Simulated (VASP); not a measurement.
**BeH2: single point with PBE**

Crystal: BeH2.

```
Be H
1.0
    -1.14353    1.14353    3.62920
     1.14353   -1.14353    3.62920
     1.14353    1.14353   -3.62920
Be H
1 2
Direct
  0.00000 0.00000 0.00000
  0.66991 0.66991 0.00000
  0.33009 0.33009 0.00000
```

The cell was generated, and may not be a known phase.

| Quantity | Value |
| --- | --- |
| Program | VASP 6.6.1 |
| Task | single point |
| Functional | PBE |
| Potentials or basis | VASP PAW PBE potentials, release 64 (Be, H) |
| Cutoff | 600 eV |
| k mesh | 10 × 10 × 10 |
| Occupations | gaussian, width 0.1 eV |
| Spin | no spin polarisation |

* Pressure: -16.5 GPa
* Largest force: 1.110 eV/Å
* Band gap on the k mesh: zero (bands 2 and 3 overlap by 1.96 eV)

Forces in eV/Å, atoms in the order of the input:
```
Be   0.000  0.000  0.000
H    0.000  0.000 -1.110
H    0.000  0.000  1.110
```

Stress tensor (GPa, compression positive):
```
-15.43   0.00   0.00
  0.00 -15.43   0.00
  0.00   0.00 -18.55
```

Levels at points of the mesh, in eV from the Fermi level:
```
           k point  band 1  band 2  band 3  band 4  band 5  band 6
(0.00, 0.00, 0.00)  -11.50   -3.30    1.06   11.23   12.32   12.32
(0.50, 0.00, 0.00)   -6.38   -3.18    0.74    1.41    7.61   15.17
(0.50, 0.50, 0.00)   -0.68    0.62    1.06    1.32    8.05    8.58
(0.50, 0.50, 0.50)   -9.31   -8.69    9.01   10.44   11.89   11.89
```

It took 11 s on 1 thread of Intel Xeon 8481C (shared host), peak memory 0.17 GiB.

Caveat: the cell stands under tension; forces of over 1 eV/Å act on the atoms, so gaps and moduli don't describe the material at rest.
